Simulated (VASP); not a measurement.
# AlNi (P4/mmm) in VASP: further runs

AlNi is run at these levels: PBE; tasks: single point, relaxation of cell and atoms.

Everything below comes from runs of VASP 6.6.1. Logs are shortened: lines on timing, memory, paths and dates and some standing lists are left out, and cuts for length are marked.

## 1. The cell of the first run

Symmetry: P4/mmm, No. 123, tetragonal system. The conventional cell has a = 2.588 Å, b = 2.588 Å, c = 4.635 Å, α = 90.00°, β = 90.00°, γ = 90.00°. Within 3.1 Å of Al (site symmetry 4/mmm) lie 2 Ni at 2.32 Å and 4 Al at 2.59 Å. Ni (site symmetry 4/mmm) has 2 Al at 2.32 Å and 4 Ni at 2.59 Å within 3.1 Å.

The cell was generated, and may not be a known phase.

## 2. Single point, PBE

Contents of INCAR:

```
PREC = Accurate
ENCUT = 520
EDIFF = 1E-6
ISMEAR = 0
SIGMA = 0.1
LREAL = False
LASPH = True
NELM = 80
ALGO = Fast
ISIF = 2
LWAVE = False
LCHARG = True
GGA = PE
LELF = True
LVHAR = True
NBANDS = 14
```

Contents of KPOINTS:

```
Automatic mesh
0
Gamma
  22 22 12
```

Contents of POSCAR:

```
AlNi
1.0
    2.5875921379      0.0000000000      0.0000000000
    0.0000000000      2.5875921379      0.0000000000
    0.0000000000      0.0000000000      4.6349455204
Al Ni
1 1
Direct
    0.0000000000      0.0000000000      0.5000000000
    0.0000000000      0.0000000000      0.0000000000
```

Potentials or basis: VASP PAW PBE potentials, release 64 (Al, Ni).

Started as:

```
cat potpaw_PBE.64/Al/POTCAR potpaw_PBE.64/Ni/POTCAR > POTCAR
mpirun -np 1 vasp_std > vasp.out
```

OUTCAR:

```text
PREC = Accurate
   ENCUT = 520
   EDIFF = 1E-6
   ISMEAR = 0
   LREAL = False
   LASPH = True
   NELM = 80
   ISIF = 2
   GGA = PE

 ion  position               nearest neighbor table
   1  0.000  0.000  0.500-   2 2.32   2 2.32
   2  0.000  0.000  0.000-   1 2.32   1 2.32

  LATTYP: Found a simple tetragonal cell.
 ALAT       =     2.5875921379
 C/A-ratio  =     1.7912195096

  Lattice vectors:

 A1 = (   2.5875921379,   0.0000000000,   0.0000000000)
 A2 = (   0.0000000000,   2.5875921379,   0.0000000000)
 A3 = (   0.0000000000,   0.0000000000,   4.6349455204)

Analysis of symmetry for initial positions (statically):
=====================================================================
 Subroutine PRICEL returns:
 Original cell was already a primitive cell.

 Routine SETGRP: Setting up the symmetry group for a
 simple tetragonal supercell.

 Subroutine GETGRP returns: Found 16 space group operations
 (whereof 16 operations were pure point group operations)
 out of a pool of 16 trial point group operations.

The static configuration has the point symmetry D_4h.

Analysis of symmetry for dynamics (positions and initial velocities):
=====================================================================
 Subroutine PRICEL returns:
 Original cell was already a primitive cell.

 Routine SETGRP: Setting up the symmetry group for a
 simple tetragonal supercell.

 Subroutine GETGRP returns: Found 16 space group operations
 (whereof 16 operations were pure point group operations)
 out of a pool of 16 trial point group operations.

The dynamic configuration has the point symmetry D_4h.

 Subroutine INISYM returns: Found 16 space group operations
 (whereof 16 operations are pure point group operations),
 and found     1 'primitive' translations

----------------------------------------------------------------------------------------

                                     Primitive cell

  volume of cell :      31.0339

  direct lattice vectors                    reciprocal lattice vectors
     2.587592138  0.000000000  0.000000000     0.386459669  0.000000000  0.000000000
     0.000000000  2.587592138  0.000000000     0.000000000  0.386459669  0.000000000
     0.000000000  0.000000000  4.634945520     0.000000000  0.000000000  0.215752266

  length of vectors
     2.587592138  2.587592138  4.634945520     0.386459669  0.386459669  0.215752266

  position of ions in fractional coordinates (direct lattice)
     0.000000000  0.000000000  0.500000000
     0.000000000  0.000000000  0.000000000

  ion indices of the primitive-cell ions
   primitive index   ion index
                 1           1
                 2           2

----------------------------------------------------------------------------------------

 KPOINTS: Automatic mesh

Automatic generation of k-mesh.
 Grid dimensions read from file:
 generate k-points for:   22   22   12

 Generating k-lattice:

  Cartesian coordinates                     Fractional coordinates (reciprocal lattice)
     0.017566349  0.000000000  0.000000000     0.045454545  0.000000000  0.000000000
     0.000000000  0.017566349  0.000000000     0.000000000  0.045454545  0.000000000
     0.000000000  0.000000000  0.017979356     0.000000000  0.000000000  0.083333333

  Length of vectors
     0.017566349  0.017566349  0.017979356

  Shift w.r.t. Gamma in fractional coordinates (k-lattice)
     0.000000000  0.000000000  0.000000000

 Subroutine IBZKPT returns following result:
 ===========================================

 Found    546 irreducible k-points:

 Following reciprocal coordinates:
            Coordinates               Weight
  0.000000  0.000000  0.000000      1.000000
  0.045455  0.000000  0.000000      4.000000
  0.090909  0.000000  0.000000      4.000000
  0.136364  0.000000  0.000000      4.000000
  0.181818  0.000000  0.000000      4.000000
  0.227273  0.000000  0.000000      4.000000
[... 16 lines left out ...]
  0.500000  0.045455  0.000000      4.000000
  0.090909  0.090909  0.000000      4.000000
 [... further k-points ...]
   k-points           NKPTS =    546   k-points in BZ     NKDIM =    546   number of bands    NBANDS=     14
   number of dos      NEDOS =    301   number of ions     NIONS =      2
   total plane-waves  NPLWV =  14400
   dimension x,y,z NGX =    20 NGY =   20 NGZ =   36
   dimension x,y,z NGXF=    40 NGYF=   40 NGZF=   72
   ions per type =               1   1
   NGX,Y,Z   is equivalent  to a cutoff of  12.85, 12.85, 12.91 a.u.
   NGXF,Y,Z  is equivalent  to a cutoff of  25.70, 25.70, 25.82 a.u.
 SYSTEM =  unknown system
   PREC   = accura    normal or accurate (medium, high low for compatibility)
   ISTART =      0    job   : 0-new  1-cont  2-samecut
   ICHARG =      2    charge: 1-file 2-atom 10-const
   ISPIN  =      1    spin polarized calculation?
   LNONCOLLINEAR =      F non collinear calculations
   LSORBIT =      F    spin-orbit coupling
   LASPH  =      T    aspherical Exc in radial PAW
   ENCUT  =  520.0 eV  38.22 Ry    6.18 a.u.   4.81  4.81  8.62*2*pi/ulx,y,z
   NELM   =     80;   NELMIN=  2; NELMDL= -5     # of ELM steps
   EDIFF  = 0.1E-05   stopping-criterion for ELM
   LREAL  =      F    real-space projection
[... 7 lines left out ...]
   TEBEG  =    0.0;   TEEND  =   0.0 temperature during run
   PSTRESS=    0.0 pullay stress
   NELECT =      13.0000    total number of electrons
   NUPDOWN=      -1.0000    fix difference up-down
   EMIN   =  10.00;   EMAX   =-10.00  energy-range for DOS
   EFERMI =   0.00;   METHOD = LEGACY
   ISMEAR =     0;   SIGMA  =   0.10  broadening in eV -4-tet -1-fermi 0-gaus
   EFERMI_NEDOS =   21; number of points for ismear=-14 and -15
   IALGO  =     68    algorithm
   IMIX   =      4    mixing-type and parameters
     AMIX     =   0.40;   BMIX     =  1.00
     AMIX_MAG =   1.60;   BMIX_MAG =  1.00
  volume/ion in A,a.u.               =      15.52       104.71
  Fermi-wavevector in a.u.,A,eV,Ry     =   1.224928  2.314778 20.414839  1.500448
  Thomas-Fermi vector in A             =   2.359985
   LORBIT       =      0    0 simple, 1 ext, 2 COOP (PROOUT), +10 PAW based schemes
   GGA     = PE    functional components
   LHFCALC =     F    Hartree Fock is set to
   AEXX    =    0.0000 exact exchange contribution
   IVDW    =     0    specifies the selected vdW correction
   LEPSILON=     F    determine dielectric tensor
   LRPA    =     F    only Hartree local field effects (RPA)
 non-spin polarized calculation
 RMM-DIIS sequential band-by-band and
 Gauss-broadening in eV      SIGMA  =   0.10
  energy-cutoff  :      520.00
  volume of cell :       31.03
 maximum number of plane-waves:       856
 NGX is ok and might be reduce to    20

 number of electron      13.0000018 magnetization

 Free energy of the ion-electron system (eV)
  ---------------------------------------------------
  ext. energy  EPLUGINS =         0.00000000
  ---------------------------------------------------
  free energy    TOTEN  =        -8.32315634 eV

  energy without entropy =       -8.31671613  energy(sigma->0) =       -8.31993624

 E-fermi :   6.7206     XC(G=0): -10.7685

 val. band max:        6.7193045537   @ k =   0.5000   0.3182   0.3333
 cond. band min:       6.7214552878   @ k =   0.4545   0.3636   0.5000
 fundamental gap:      0.0021507341
 Fermi energy:         6.7205649997

 k-point     1 :       0.0000    0.0000    0.0000
  band No.  band energies     occupation
      1      -2.8286      2.00000
      2       3.6156      2.00000
      3       4.1833      2.00000
      4       4.5804      2.00000
      5       5.9858      2.00000
      6       5.9858      2.00000
      7       6.6612      1.59854
      8       6.6729      1.49955
      9      16.3259      0.00000
     10      18.0642      0.00000
     11      18.0642      0.00000
     12      21.7043      0.00000
     13      24.4416      0.00000
     14      25.3101      0.00000

 k-point     2 :       0.0455    0.0000    0.0000
  band No.  band energies     occupation
      1      -2.7833      2.00000
      2       3.6505      2.00000
      3       4.1953      2.00000
      4       4.5945      2.00000
      5       5.9881      2.00000
      6       6.0008      2.00000
      7       6.6476      1.69768
      8       6.6879      1.35576
      9      15.6784      0.00000
     10      18.1050      0.00000
     11      18.4350      0.00000
     12      22.0008      0.00000
     13      24.0145      0.00000
     14      24.6261      0.00000

 k-point     3 :       0.0909    0.0000    0.0000
  band No.  band energies     occupation
      1      -2.6474      2.00000
      2       3.7505      2.00000
      3       4.2280      2.00000
      4       4.6372      2.00000
      5       5.9945      2.00000
      6       6.0496      2.00000
      7       6.6081      1.88814
      8       6.7341      0.84778
      9      14.4703      0.00000
     10      18.2269      0.00000
     11      18.8737      0.00000
     12      22.4691      0.00000
     13      22.7996      0.00000
     14      24.6916      0.00000
[... 324 lines left out ...]
 k-point    23 :       0.5000    0.0455    0.0000
  band No.  band energies     occupation
      1       1.8252      2.00000
      2       2.9630      2.00000
      3       4.3494      2.00000
      4       4.7078      2.00000
      5       6.0062      2.00000
      6       6.0538      2.00000
      7       7.1094      0.00000
      8       8.4724      0.00000
      9      10.3584      0.00000
     10      12.4055      0.00000
     11      12.9400      0.00000
     12      21.5567      0.00000
     13      22.1460      0.00000
     14      24.8685      0.00000

 k-point    24 :       0.0909    0.0909    0.0000
  band No.  band energies     occupation
      1      -2.4667      2.00000
      2       3.8833      2.00000
      3       4.2722      2.00000
      4       4.6921      2.00000
      5       5.9031      2.00000
      6       6.2155      2.00000
      7       6.5427      1.98813
      8       6.8123      0.19437
      9      13.9085      0.00000
     10      16.4839      0.00000
     11      20.8727      0.00000
     12      22.5779      0.00000
     13      22.6690      0.00000
     14      23.1359      0.00000

 [... further k-points ...]

------------------------ aborting loop because EDIFF is reached ----------------------------------------

  FORCE on cell =-STRESS in cart. coord.  units (eV):
  Direction    XX          YY          ZZ          XY          YZ          ZX
  --------------------------------------------------------------------------------------
  -------------------------------------------------------------------------------------
  Total       -0.1102217     -0.1102217     -0.0787359      0.0000000      0.0000000      0.0000000
  in kB       -5.6903809     -5.6903809     -4.0648758      0.0000000      0.0000000      0.0000000
  external PRESSURE =      -5.1485458 kB  Pullay stress =       0.0000000 kB

 VOLUME and BASIS-vectors are now :
 -----------------------------------------------------------------------------
  energy-cutoff  :      520.00
  volume of cell :       31.03
      direct lattice vectors                 reciprocal lattice vectors
     2.587592138  0.000000000  0.000000000     0.386459669  0.000000000  0.000000000
     0.000000000  2.587592138  0.000000000     0.000000000  0.386459669  0.000000000
     0.000000000  0.000000000  4.634945520     0.000000000  0.000000000  0.215752266

 POSITION                                       TOTAL-FORCE (eV/Angst)
 -----------------------------------------------------------------------------------
      0.00000      0.00000      2.31747         0.000000      0.000000      0.000000
      0.00000      0.00000      0.00000         0.000000      0.000000      0.000000
 -----------------------------------------------------------------------------------
    total drift:                                0.000000      0.000000     -0.000000

  FREE ENERGIE OF THE ION-ELECTRON SYSTEM (eV)
  ---------------------------------------------------
  free  energy   TOTEN  =        -8.3231563378 eV

  energy  without entropy=       -8.3167161338  energy(sigma->0) =       -8.31993624
```

It took 2.8 min on 1 thread of Intel Xeon Platinum 8488C (Sapphire Rapids), shared host; peak memory 0.34 GiB.

Results:

```
Free energy            : -8.3232 eV
Pressure               : -0.5 GPa
Band gap on the k mesh : zero (an odd number of electrons rules out a gap without spin polarisation)
```

Spin polarisation is off, so any magnetic state and its effect on volume and gap are missing.

## 3. Relaxation of cell and atoms, PBE

This run uses another cell than the first one, of 15.47 Å³/atom.

Contents of INCAR:

```
SYSTEM = AlNi
PREC = Accurate
ENCUT = 600
EDIFF = 1E-6
ISMEAR = 0
SIGMA = 0.1
LREAL = .False.
LASPH = .True.
NELM = 60
ALGO = Fast
ISIF = 3
LWAVE = .False.
LCHARG = .False.
GGA = PE
IBRION = 2
NSW = 100
EDIFFG = -0.01
```

Contents of KPOINTS:

```
Automatic mesh
0
Gamma
  22 22 12
  0 0 0
```

Contents of POSCAR:

```
AlNi
1.0
    2.5813902102      0.0000000000      0.0000000000
    0.0000000000      2.5813902102      0.0000000000
    0.0000000000      0.0000000000      4.6444484213
Al Ni
1 1
Direct
    0.0000000000      0.0000000000      0.5000000000
    0.0000000000      0.0000000000      0.0000000000
```

Potentials or basis: VASP PAW PBE potentials, release 64 (Al, Ni).

Started as:

```
cat potpaw_PBE.64/Al/POTCAR potpaw_PBE.64/Ni/POTCAR > POTCAR
mpirun -np 1 vasp_std > vasp.out
```

Run time: 21 min. Hardware: 1 thread of Intel Xeon Platinum 8488C (Sapphire Rapids), shared host; peak memory 0.41 GiB.

It converged, with:

```
Free energy                           : -8.3230 eV
Relaxed volume                        : 15.51 Å³/atom
Relaxed cell                          : a = 2.587 Å, b = 2.587 Å, c = 4.635 Å, α = 90.00°, β = 90.00°, γ = 90.00°
Space group after relaxing (to 0.1 Å) : P4/mmm (No. 123)
Energy gained by relaxing             : 0.1 meV/atom
Ionic steps                           : 26
Pressure after relaxing               : 0.0 GPa
Band gap on the k mesh                : zero (an odd number of electrons rules out a gap without spin polarisation)
```

Stress tensor (GPa, compression positive):
```
-0.06  0.00  0.00
 0.00 -0.06  0.00
 0.00  0.00  0.05
```

Step by step:
```
step  energy change (eV)  largest force (eV/Å)  pressure (GPa)  volume (Å³)
   1              0.0000                0.0000            0.06        30.95
   2             -0.0002                0.0000            0.10        30.97
   3             -0.0002                0.0000            0.17        30.97
   4             -0.0002                0.0000            0.27        30.98
   5             -0.0002                0.0000           -0.20        31.11
   6             -0.0002                0.0000           -0.02        31.03
   7             -0.0002                0.0000           -0.01        31.02
   8             -0.0002                0.0000            0.01        31.00
   9             -0.0002                0.0000            0.23        30.99
  10             -0.0002                0.0000            0.10        31.00
  11             -0.0002                0.0000            0.14        31.00
  12             -0.0002                0.0000            0.24        31.02
  13             -0.0001                0.0000           -0.21        31.10
  14             -0.0002                0.0000            0.19        31.04
  15             -0.0002                0.0000            0.17        31.07
  16             -0.0001                0.0000           -0.33        31.16
  17             -0.0002                0.0000           -0.07        31.10
  18             -0.0002                0.0000           -0.09        31.09
  19             -0.0002                0.0000           -0.07        31.08
  20             -0.0002                0.0000           -0.08        31.07
  21             -0.0002                0.0000           -0.08        31.07
  22             -0.0002                0.0000           -0.09        31.07
  23             -0.0002                0.0000           -0.13        31.06
  24             -0.0002                0.0000           -0.12        31.03
  25             -0.0001                0.0000            0.42        30.98
  26             -0.0002                0.0000           -0.02        31.03
```

Final structure:
```xyz
2
Lattice="2.5872 0.0000 0.0000 0.0000 2.5872 0.0000 0.0000 0.0000 4.6352" Properties=species:S:1:pos:R:3 pbc="T T T"
Al    0.0000    0.0000    2.3176
Ni    0.0000    2.5872    0.0000
```

Levels at points of the mesh, in eV from the Fermi level:
```csv
k point,band 3,band 4,band 5,band 6,band 7,band 8,band 9,band 10
"(0.00, 0.00, 0.00)",-2.54,-2.14,-0.74,-0.74,-0.06,-0.05,9.61,11.35
"(0.50, 0.00, 0.00)",-2.38,-2.05,-0.69,-0.63,0.38,1.68,3.57,5.67
"(0.50, 0.50, 0.00)",-1.81,-1.81,0.35,0.35,0.35,3.54,4.08,5.87
"(0.00, 0.00, 0.50)",-2.46,-2.13,-0.75,-0.75,-0.06,5.91,8.28,9.51
"(0.50, 0.00, 0.50)",-2.82,-1.99,-0.68,-0.63,-0.37,-0.12,1.92,10.19
"(0.50, 0.50, 0.50)",-2.22,-1.74,0.35,2.05,2.05,2.78,3.32,4.26
```

Spin polarisation is off, so any magnetic state and its effect on volume and gap are missing.
